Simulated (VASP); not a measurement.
Be3PdCl3, 7 atoms in the cell. The structure is cubic, space group Pm-3m (No. 221). Conventional cell: a = 4.758 Å, b = 4.758 Å, c = 4.758 Å, α = 90.00°, β = 90.00°, γ = 90.00°. Be (site symmetry 4/mmm) has 2 Pd at 2.38 Å and 4 Cl at 2.38 Å within 3.1 Å. Within 3.1 Å of Pd (site symmetry m-3m) lie 6 Be at 2.38 Å. Within 3.1 Å of Cl (site symmetry 4/mmm) lie 4 Be at 2.38 Å. 

- Program: VASP 6.6.1
- Task: single point
- Functional: PBE
- Potentials or basis: VASP PAW PBE potentials, release 64 (Be, Pd, Cl)
- Cutoff: 600 eV
- k mesh: 4 × 4 × 4
- Occupations: gaussian, width 0.1 eV
- Spin: no spin polarisation
- Dipole correction: no
- Further INCAR settings: ALGO = Normal; EDIFF = 1e-06; NBANDS = 28

Potentials or basis: VASP PAW PBE potentials, release 64 (Be, Pd, Cl).

Launch:

```sh
$ cat potpaw_PBE.64/Be/POTCAR potpaw_PBE.64/Pd/POTCAR potpaw_PBE.64/Cl/POTCAR > POTCAR
$ mpirun -np 1 vasp_std > vasp.out
```

Hardware: 1 thread of Intel(R) Xeon(R) 6975P-C (Granite Rapids), on a shared host.

How long does it take, and how much memory?

It took 17 s on 1 thread of Intel(R) Xeon(R) 6975P-C (Granite Rapids) (shared host), peak memory 0.25 GiB. Counts: scf iterations 13, k points 10.
